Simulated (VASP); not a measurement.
Input of a VASP 6.6.1 run:

Contents of INCAR:

```
SYSTEM = TaS2
AGGAC = 1.0 ; AGGAX = 1.0
ALDAC = 0.0 ; ALDAX = 1.0
ALGO = Normal ; EDIFF = 1E-6
ENCUT = 400 ; GGA = B5
GGA_COMPAT = .False. ; ISIF = 2
ISMEAR = 1 ; IVDW = 13
LASPH = .True. ; LCHARG = .False.
LREAL = .False. ; LWAVE = .False.
NBANDS = 18 ; NELM = 120
PREC = Accurate ; SIGMA = 0.1
VDW_A1 = 0.44488865 ; VDW_A2 = 4.0933009
VDW_S6 = 1.0 ; VDW_S8 = 2.34076671
```

Contents of KPOINTS:

```
k-points
0
Gamma
  7 7 4
  0 0 0
```

Contents of POSCAR:

```
TaS2
1.0
    3.3940840028      0.0000000000      0.0000000000
   -1.6970420014      2.9393629690      0.0000000000
    0.0000000000      0.0000000000      5.9371141064
Ta S
1 2
Direct
   -0.0010666877      0.0005171189      0.0027942869
    0.6740683980      0.3363480490      0.7384427723
    0.3319518409      0.6607322813      0.2457864164
```

Potentials or basis: VASP PAW PBE potentials, release 64 (Ta_pv, S).

Launch:

```bash
$ cat potpaw_PBE.64/Ta_pv/POTCAR potpaw_PBE.64/S/POTCAR > POTCAR
$ mpirun -np 1 vasp_std > vasp.out
```

(1) What does it give for the largest force?

(2) What does it give for the pressure?

Answers

(1) 1.427 eV/Å.

(2) 2.5 GPa.

Caveat: the PAW data sets were made with another functional, which shifts forces and pressure a little; pairwise dispersion overbinds metals, which lowers pressure and volume.

The BLYP+D4 single point behind this (3 atoms in its input) needed 51 s of wall time on one MPI rank of Intel Xeon Platinum 8488C (Sapphire Rapids). The host was shared, so the time is rough.
